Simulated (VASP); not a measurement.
# BN (a cell with a defect) in VASP: notebook

The runs below take BN (a cell with a defect) through single point, with r2SCAN.

Everything below comes from runs of VASP 6.6.1. Logs are shortened: lines on timing, memory, paths and dates and some standing lists are left out, and cuts for length are marked.

## Step 1: The cell of the first run

The cell holds a defect, 34 atoms: a = 7.465 Å, b = 7.465 Å, c = 6.495 Å, α = 90.00°, β = 90.00°, γ = 120.00°.

## Step 2: Single point, r2SCAN, collinear spin

File POSCAR:

```
BN
1.0
    7.4650312844      0.0000000000      0.0000000000
   -3.7325156422      6.4649067324      0.0000000000
    0.0000000000      0.0000000000      6.4954828762
B N
17 17
Direct
    0.1122060349      0.2236321399      0.2497168462
    0.1692865588      0.0847552812      0.7493468494
    0.1118565892      0.5559219358      0.2496107850
    0.2286418693      0.4515420342      0.7498759917
    0.1114880492      0.8891524992      0.2495625390
    0.2157672678      0.7708077653      0.7499218968
    0.4460527523      0.2244231084      0.2496206404
    0.5779693830      0.0860622618      0.7499902962
    0.4457017707      0.5560697674      0.2493631145
    0.4453592537      0.8891663336      0.2499865516
    0.5565172461      0.7715234036      0.7507102081
    0.7792091278      0.2236105813      0.2498292869
    0.8870848767      0.1115753617      0.7499497005
    0.7780201949      0.5560536536      0.2492733578
    0.8833981643      0.4509837889      0.7494027446
    0.7784526123      0.8892260691      0.2495682332
    0.8732993602      0.7683025926      0.7495713512
    0.1125859855      0.2281400796      0.7495539533
    0.2227872565      0.1122191146      0.2497940596
    0.1085016663      0.5544788815      0.7497089589
    0.2227223648      0.4455027153      0.2496062093
    0.1083565015      0.8836687547      0.7496430927
    0.2227801490      0.7788859765      0.2496964675
    0.5561377819      0.1123251367      0.2500630094
    0.4436456386      0.5593892124      0.7510398915
    0.5560763360      0.4456177461      0.2490295541
    0.4373214517      0.8850693837      0.7505759932
    0.5562053477      0.7790409933      0.2498163655
    0.7796942672      0.2275554215      0.7497623020
    0.8895359452      0.1123386454      0.2498181668
    0.7739200094      0.5561025515      0.7478645471
    0.8894276185      0.4455483467      0.2494637624
    0.7779615320      0.8932976908      0.7503835748
    0.8894447182      0.7789845399      0.2489592020
```

File INCAR.step1:

```
ALGO     = Normal         # electronic algorithm
EDIFF    = 1E-5           # SCF threshold, eV
ENCUT    = 580            # plane-wave cutoff, eV
GGA      = PE             # functional
GGA_COMPAT= F            
ISMEAR   = -1             # smearing method
ISPIN    = 2              # spin polarisation
LASPH    = T              # aspherical terms in the spheres
LCHARG   = F              # write CHGCAR
LREAL    = Auto         
LWAVE    = T              # write WAVECAR
MAGMOM   = 0 0 0 0.01 0 0 0 0 0 0 0 0 0 0 0.01 0 0 0 0 0.04 0 0.01 0 0 0.33 0 0.01 0 0 0 0.26 0 0.01 0 # initial moments
NBANDS   = 95             # bands
NELECT   = 135.0        
NELM     = 200            # most SCF steps
NUPDOWN  = 1.0            # fixed moment
PREC     = Accurate       # precision mode
SIGMA    = 0.01           # smearing width, eV
```

File INCAR.step2:

```
ALGO     = Normal         # electronic algorithm
EDIFF    = 1E-6           # SCF threshold, eV
ENCUT    = 580            # plane-wave cutoff, eV
GGA_COMPAT= F            
ISIF     = 2              # what is computed and relaxed
ISMEAR   = -1             # smearing method
ISPIN    = 2              # spin polarisation
ISTART   = 1            
LASPH    = T              # aspherical terms in the spheres
LCHARG   = F              # write CHGCAR
LMIXTAU  = T            
LORBIT   = 11             # projections on sites
LREAL    = Auto         
LWAVE    = F              # write WAVECAR
MAGMOM   = 0 0 0 0.01 0 0 0 0 0 0 0 0 0 0 0.01 0 0 0 0 0.04 0 0.01 0 0 0.33 0 0.01 0 0 0 0.26 0 0.01 0 # initial moments
METAGGA  = R2SCAN         # meta-GGA
NBANDS   = 95             # bands
NELECT   = 135.0        
NELM     = 200            # most SCF steps
NUPDOWN  = 1.0            # fixed moment
PREC     = Accurate       # precision mode
SIGMA    = 0.01           # smearing width, eV
```

File KPOINTS:

```
Automatic mesh
0
Gamma
  1 1 1
  0.25 0.25 0.25
```

Potentials or basis: VASP PAW PBE potentials, release 64 (B, N).

Started as:

```sh
$ cat potpaw_PBE.64/B/POTCAR potpaw_PBE.64/N/POTCAR > POTCAR
$ cp INCAR.step1 INCAR
$ mpirun -np 1 vasp_std > vasp.out
$ cp INCAR.step2 INCAR
$ mpirun -np 1 vasp_std > vasp.out
```

OUTCAR:

```text
EDIFF = 1E-6
   ENCUT = 580
   ISIF = 2
   ISMEAR = -1
   ISPIN = 2
   ISTART = 1
   LASPH = T
   LORBIT = 11
   LREAL = Auto
   METAGGA = R2SCAN
   NELECT = 135.0
   NELM = 200
   NUPDOWN = 1.0
   PREC = Accurate

 ion  position               nearest neighbor table
   1  0.112  0.224  0.250-  21 1.43  19 1.44  30 1.44
   2  0.169  0.085  0.749-  22 1.33  18 1.33
   3  0.112  0.556  0.250-  21 1.43  32 1.44  23 1.44
   4  0.229  0.452  0.750-  25 1.39  20 1.44  18 1.44
   5  0.111  0.889  0.250-  23 1.43  34 1.44  19 1.44
   6  0.216  0.771  0.750-  20 1.40  22 1.42  27 1.43
   7  0.446  0.224  0.250-  26 1.43  24 1.44  19 1.44
   8  0.578  0.086  0.750-  27 1.33  29 1.34
   9  0.446  0.556  0.249-  26 1.43  28 1.44  21 1.44
  10  0.445  0.889  0.250-  28 1.43  23 1.44  24 1.44
  11  0.557  0.772  0.751-  25 1.37  33 1.43  27 1.50
  12  0.779  0.224  0.250-  30 1.43  32 1.43  24 1.44
  13  0.887  0.112  0.750-  33 1.41  29 1.44  18 1.46
  14  0.778  0.556  0.249-  32 1.43  26 1.43  34 1.44
[... 8 lines left out ...]
  23  0.223  0.779  0.250-   5 1.43  10 1.44   3 1.44
  24  0.556  0.112  0.250-   7 1.44  12 1.44  10 1.44
  25  0.444  0.559  0.751-  11 1.37   4 1.39
  26  0.556  0.446  0.249-   9 1.43   7 1.43  14 1.43
  27  0.437  0.885  0.751-   8 1.33   6 1.43  11 1.50
  28  0.556  0.779  0.250-  10 1.43  16 1.44   9 1.44
  29  0.780  0.228  0.750-   8 1.34  13 1.44  15 1.45
  30  0.890  0.112  0.250-  12 1.43   1 1.44  16 1.44
  31  0.774  0.556  0.748-  17 1.37  15 1.39
  32  0.889  0.446  0.249-  14 1.43  12 1.43   3 1.44
  33  0.778  0.893  0.750-  13 1.41  17 1.43  11 1.43
  34  0.889  0.779  0.249-  16 1.43   5 1.44  14 1.44

  LATTYP: Found a hexagonal cell.
 ALAT       =     7.4650312844
 C/A-ratio  =     0.8701213202

  Lattice vectors:

 A1 = (   7.4650312844,   0.0000000000,   0.0000000000)
 A2 = (  -3.7325156422,   6.4649067324,   0.0000000000)
 A3 = (   0.0000000000,   0.0000000000,   6.4954828762)

Analysis of symmetry for initial positions (statically):
=====================================================================
 Subroutine PRICEL returns:
 Original cell was already a primitive cell.

 Routine SETGRP: Setting up the symmetry group for a
 hexagonal supercell.

 Subroutine GETGRP returns: Found  1 space group operations
 (whereof  1 operations were pure point group operations)
 out of a pool of 24 trial point group operations.

The static configuration has the point symmetry C_1 .

Analysis of symmetry for dynamics (positions and initial velocities):
=====================================================================
 Subroutine PRICEL returns:
 Original cell was already a primitive cell.

 Routine SETGRP: Setting up the symmetry group for a
 hexagonal supercell.

 Subroutine GETGRP returns: Found  1 space group operations
 (whereof  1 operations were pure point group operations)
 out of a pool of 24 trial point group operations.

The dynamic configuration has the point symmetry C_1 .

Analysis of structural, dynamic, and magnetic symmetry:
=====================================================================
 Subroutine PRICEL returns:
 Original cell was already a primitive cell.

 Routine SETGRP: Setting up the symmetry group for a
 hexagonal supercell.

 Subroutine GETGRP returns: Found  1 space group operations
 (whereof  1 operations were pure point group operations)
 out of a pool of 24 trial point group operations.

The overall configuration has the point symmetry C_1 .

 Subroutine INISYM returns: Found  1 space group operations
 (whereof  1 operations are pure point group operations),
 and found     1 'primitive' translations

[... 129 lines left out ...]
 SYSTEM =  unknown system
   PREC   = accura    normal or accurate (medium, high low for compatibility)
   ISTART =      1    job   : 0-new  1-cont  2-samecut
   ICHARG =      0    charge: 1-file 2-atom 10-const
   ISPIN  =      2    spin polarized calculation?
   LNONCOLLINEAR =      F non collinear calculations
   LSORBIT =      F    spin-orbit coupling
[... 42 lines left out ...]
  ---------------------------------------------------
  free energy    TOTEN  =      -321.44078634 eV

  energy without entropy =     -321.44078634  energy(sigma->0) =     -321.44078634

 E-fermi :   2.2411     XC(G=0): -10.5448

 val. band max:        1.9113755167   @ k =  -0.2500  -0.2500   0.2500
 cond. band min:       2.9101178712   @ k =   0.5000  -0.2500   0.2500
 fundamental gap:      0.9987423545
 Fermi energy:         2.1337018717

 spin component 1

 k-point     1 :       0.2500    0.2500    0.2500
  band No.  band energies     occupation
      1     -17.6193      1.00000
      2     -17.1742      1.00000
      3     -16.5421      1.00000
      4     -15.9750      1.00000
      5     -15.8535      1.00000
      6     -15.4532      1.00000
[... 481 lines left out ...]
     78       8.6422      0.00000
     79       8.9408      0.00000
 Fermi energy:         2.2411049333

 spin component 2

 k-point     1 :       0.2500    0.2500    0.2500
  band No.  band energies     occupation
      1     -17.6008      1.00000
      2     -17.1251      1.00000
      3     -16.4895      1.00000
      4     -15.9751      1.00000
      5     -15.8281      1.00000
      6     -15.4533      1.00000
[... 481 lines left out ...]
     78       8.6339      0.00000
     79       8.9499      0.00000
 [bands above 79 left out]

------------------------ aborting loop because EDIFF is reached ----------------------------------------

  FORCE on cell =-STRESS in cart. coord.  units (eV):
  Direction    XX          YY          ZZ          XY          YZ          ZX
  --------------------------------------------------------------------------------------
  -------------------------------------------------------------------------------------
  Total       11.6672340     14.1674901     -6.9045972     -1.1435340     -0.0038377      0.0032899
  in kB       59.6311457     72.4099357    -35.2893444     -5.8445938     -0.0196143      0.0168146
  external PRESSURE =      32.2505790 kB  Pullay stress =       0.0000000 kB

 VOLUME and BASIS-vectors are now :
 -----------------------------------------------------------------------------
  energy-cutoff  :      580.00
  volume of cell :      313.48
      direct lattice vectors                 reciprocal lattice vectors
     7.465031284  0.000000000  0.000000000     0.133957911  0.077340636  0.000000000
    -3.732515642  6.464906732  0.000000000     0.000000000  0.154681273  0.000000000
     0.000000000  0.000000000  6.495482876     0.000000000  0.000000000  0.153953142

 POSITION                                       TOTAL-FORCE (eV/Angst)
 -----------------------------------------------------------------------------------
      0.00291      1.44576      1.62203        -0.174127      0.123799     -0.002156
      0.94738      0.54793      4.86737        -0.295853     -0.285927      0.008083
     -1.23997      3.59398      1.62134        -0.194782      0.104357     -0.001958
      0.02143      2.91918      4.87081         0.179979      0.084273      0.010437
     -2.48651      5.74829      1.62103        -0.177596      0.070085     -0.006169
     -1.26634      4.98320      4.87110         0.160732     -0.159726      0.001286
[... 26 lines left out ...]
      2.47326      5.77509      4.87410        -0.206990      0.084187     -0.002871
      3.73216      5.03606      1.61711         0.181774     -0.074086      0.014730
 -----------------------------------------------------------------------------------
    total drift:                                0.001383     -0.015178     -0.005038

  FREE ENERGIE OF THE ION-ELECTRON SYSTEM (eV)
  ---------------------------------------------------
  free  energy   TOTEN  =      -321.4407863443 eV

  energy  without entropy=     -321.4407863443  energy(sigma->0) =     -321.44078634

 total charge

# of ion       s       p       d       tot
------------------------------------------
    1        0.757   1.424   0.000   2.181
    2        0.831   1.312   0.000   2.143
    3        0.756   1.419   0.000   2.176
    4        0.753   1.425   0.000   2.178
    5        0.757   1.423   0.000   2.179
    6        0.759   1.442   0.000   2.201
[... 26 lines left out ...]
   33        1.244   2.857   0.000   4.101
   34        1.241   2.832   0.000   4.072
--------------------------------------------------
tot         34.166  71.722   0.000 105.888

 magnetization (x)

# of ion       s       p       d       tot
------------------------------------------
    1        0.000  -0.000   0.000  -0.000
    2        0.000   0.001   0.000   0.001
    3        0.000   0.000   0.000   0.000
    4        0.003   0.008   0.000   0.011
    5        0.000   0.000   0.000   0.000
    6       -0.000  -0.003   0.000  -0.003
[... 26 lines left out ...]
   33       -0.000   0.009   0.000   0.009
   34       -0.000  -0.001   0.000  -0.001
--------------------------------------------------
tot          0.105   0.713   0.000   0.819
```

Run time: 54 min. Hardware: 1 thread of Oxide Virtual Turin-like, shared host; peak memory 0.79 GiB.

What came out:

* Free energy: -321.4408 eV
* Largest force: 0.498 eV/Å
* Net moment: 1.00 μB per cell
* Site moments: B -0.00, +0.00, +0.01, -0.01 (each value once); N +0.00, +0.03, -0.00, +0.01, +0.39, +0.36 (each value once) μB
* Valence electrons inside the program's atomic spheres: B 2.18, 2.14, 2.20, 2.13, 2.17, 2.15, 2.16 (each value once); N 4.11, 4.06, 4.08, 4.07, 3.90, 3.91, 4.10 (each value once)

Forces in eV/Å, atoms in the order of the input:
```
B   -0.174  0.124 -0.002
B   -0.296 -0.286  0.008
B   -0.195  0.104 -0.002
B    0.180  0.084  0.010
B   -0.178  0.070 -0.006
B    0.161 -0.160  0.001
B   -0.173  0.158  0.001
B    0.446 -0.189  0.004
B   -0.152  0.100  0.006
B   -0.171  0.087 -0.005
B    0.324 -0.287 -0.002
B   -0.182  0.145 -0.002
B    0.268 -0.075  0.001
B   -0.201  0.092 -0.006
B    0.218  0.179 -0.020
B   -0.167  0.083 -0.002
B    0.072 -0.190 -0.017
N   -0.019 -0.186 -0.006
N    0.171 -0.093 -0.001
N   -0.307  0.011  0.003
N    0.172 -0.119  0.002
N   -0.079  0.386 -0.003
N    0.171 -0.088  0.004
N    0.179 -0.119 -0.002
N   -0.012  0.115 -0.007
N    0.186 -0.133  0.010
N   -0.225  0.444 -0.010
N    0.158 -0.085 -0.002
N   -0.466 -0.150  0.005
N    0.166 -0.104  0.000
N   -0.042  0.205  0.023
N    0.190 -0.132  0.003
N   -0.207  0.084 -0.003
N    0.182 -0.074  0.015
```

Caveat: the k points lie up to 0.49 Å⁻¹ apart; the cell carries a net charge on a neutralising background, which shifts energy and pressure; the cell is charged against a uniform background, so pressure and absolute levels hang on convention; the PAW data sets were made with another functional, which shifts forces and pressure a little; the total moment is fixed, so each spin has its own Fermi level and the state may be an excited one.

## Step 3: Single point, r2SCAN, collinear spin

File POSCAR:

```
BN
1.0
    7.4650312844      0.0000000000      0.0000000000
   -3.7325156422      6.4649067324      0.0000000000
    0.0000000000      0.0000000000      6.4954828762
B N
17 17
Direct
    0.1139382281      0.2232642284      0.2508248712
    0.2142528217      0.1033119666      0.7508777058
    0.1136194561      0.5558245535      0.2508303499
    0.2271734038      0.4459526608      0.7510145958
    0.1134004628      0.8892238206      0.2506046497
    0.2177223413      0.7717015452      0.7508432790
    0.4475920346      0.2238640357      0.2507494255
    0.5523094923      0.1029414655      0.7514504019
    0.4474414408      0.5560169649      0.2506007975
    0.4471674102      0.8892370046      0.2510363189
    0.5569494692      0.7759447404      0.7515624961
    0.7806825783      0.2232062087      0.2510303820
    0.8875820448      0.1124409928      0.7513948934
    0.7798496939      0.5559652619      0.2506077533
    0.8816650312      0.4461234327      0.7506919250
    0.7803095523      0.8892465202      0.2507182412
    0.8825674824      0.7755153232      0.7501890271
    0.1159290203      0.2223465813      0.7509988418
    0.2245500114      0.1120757953      0.2507522289
    0.1086194678      0.5520795329      0.7508349345
    0.2244397766      0.4453202569      0.2508456968
    0.1121845916      0.8880159344      0.7504159897
    0.2245261640      0.7787482374      0.2508301681
    0.5578126563      0.1121775940      0.2512163988
    0.4429113089      0.5614113294      0.7518088558
    0.5577792240      0.4453940371      0.2504002936
    0.4406994959      0.8875923377      0.7514511660
    0.5579703147      0.7789174107      0.2509536852
    0.7708161849      0.2218029783      0.7516773937
    0.8912925966      0.1122555714      0.2509702783
    0.7824558969      0.5614629097      0.7489963473
    0.8911334734      0.4453758610      0.2507921614
    0.7793223056      0.8936466779      0.7511829847
    0.8912212600      0.7788822745      0.2502190150
```

File INCAR.step1:

```
SYSTEM = BN
ALGO = Normal
EDIFF = 1E-5
ENCUT = 580
GGA = PE
GGA_COMPAT = .False.
ISMEAR = -1
ISPIN = 2
LASPH = .True.
LCHARG = .False.
LREAL = Auto
LWAVE = .True.
MAGMOM = 0 0.07 0 0.01 0 0 0 0.08 0 0 0 0 0 0 0.01 0 0 0.01 0 0.04 0 0.05 0 0 0.36 0 0.04 0 0.01 0 0.33 0 0.01 0
NBANDS = 95
NELM = 200
NUPDOWN = 2.0
PREC = Accurate
SIGMA = 0.01
```

File INCAR.step2:

```
SYSTEM = BN
ALGO = Normal
EDIFF = 1E-6
ENCUT = 580
GGA_COMPAT = .False.
ISIF = 2
ISMEAR = -1
ISPIN = 2
ISTART = 1
LASPH = .True.
LCHARG = .True.
LELF = .True.
LMIXTAU = .True.
LORBIT = 11
LREAL = Auto
LVHAR = .True.
LWAVE = .False.
MAGMOM = 0 0.07 0 0.01 0 0 0 0.08 0 0 0 0 0 0 0.01 0 0 0.01 0 0.04 0 0.05 0 0 0.36 0 0.04 0 0.01 0 0.33 0 0.01 0
METAGGA = R2SCAN
NBANDS = 95
NELM = 200
NUPDOWN = 2.0
PREC = Accurate
SIGMA = 0.01
```

KPOINTS is that of step 2.

Potentials or basis: VASP PAW PBE potentials, release 64 (B, N).

Started as:

```sh
$ cat potpaw_PBE.64/B/POTCAR potpaw_PBE.64/N/POTCAR > POTCAR
$ cp INCAR.step1 INCAR
$ mpirun -np 1 vasp_std > vasp.out
$ cp INCAR.step2 INCAR
$ mpirun -np 1 vasp_std > vasp.out
```

Run time: 60 min. Hardware: 1 thread of Oxide Virtual Turin-like, shared host; peak memory 0.78 GiB.

Results (log left out):

* Free energy: -318.7085 eV
* Pressure: 3.7 GPa
* Largest force: 0.481 eV/Å
* Net moment: 2.00 μB per cell
* Site moments: B -0.00, +0.16, +0.01, +0.00, +0.17 (each value once); N +0.01, +0.04, -0.00, +0.06, +0.43, +0.05, +0.42 (each value once) μB
* Valence electrons inside the program's atomic spheres: B 2.19, 1.97, 2.18, 1.96, 2.17, 2.12 (each value once); N 4.05, 4.07, 4.08, 3.90, 3.91, 4.09 (each value once)

Forces on the atoms (eV/Å):
```
B   -0.181  0.113  0.000
B   -0.295 -0.274 -0.001
B   -0.191  0.108 -0.001
B    0.214  0.162  0.014
B   -0.180  0.081  0.001
B    0.200 -0.143  0.001
B   -0.179  0.152  0.005
B    0.447 -0.177 -0.001
B   -0.159  0.087  0.005
B   -0.162  0.097  0.001
B    0.220 -0.219 -0.009
B   -0.182  0.137 -0.002
B    0.290 -0.059 -0.005
B   -0.199  0.097 -0.005
B    0.322  0.097 -0.009
B   -0.177  0.091 -0.001
B    0.091 -0.074  0.003
N   -0.128 -0.097  0.001
N    0.186 -0.091 -0.003
N   -0.349 -0.047  0.000
N    0.178 -0.106 -0.001
N   -0.049  0.247  0.005
N    0.169 -0.104  0.000
N    0.174 -0.123 -0.007
N    0.028  0.102 -0.005
N    0.187 -0.128  0.006
N   -0.303  0.294 -0.003
N    0.162 -0.084 -0.004
N   -0.295  0.082 -0.007
N    0.168 -0.111 -0.001
N   -0.186  0.036  0.011
N    0.190 -0.129  0.000
N   -0.194  0.068  0.000
N    0.181 -0.085  0.012
```

Stress tensor (GPa, compression positive):
```
 2.03 -0.52  0.00
-0.52  7.79  0.00
 0.00  0.00  1.14
```

Caveat: the k points lie up to 0.49 Å⁻¹ apart; the PAW data sets were made with another functional, which shifts forces and pressure a little; the total moment is fixed, so each spin has its own Fermi level and the state may be an excited one.
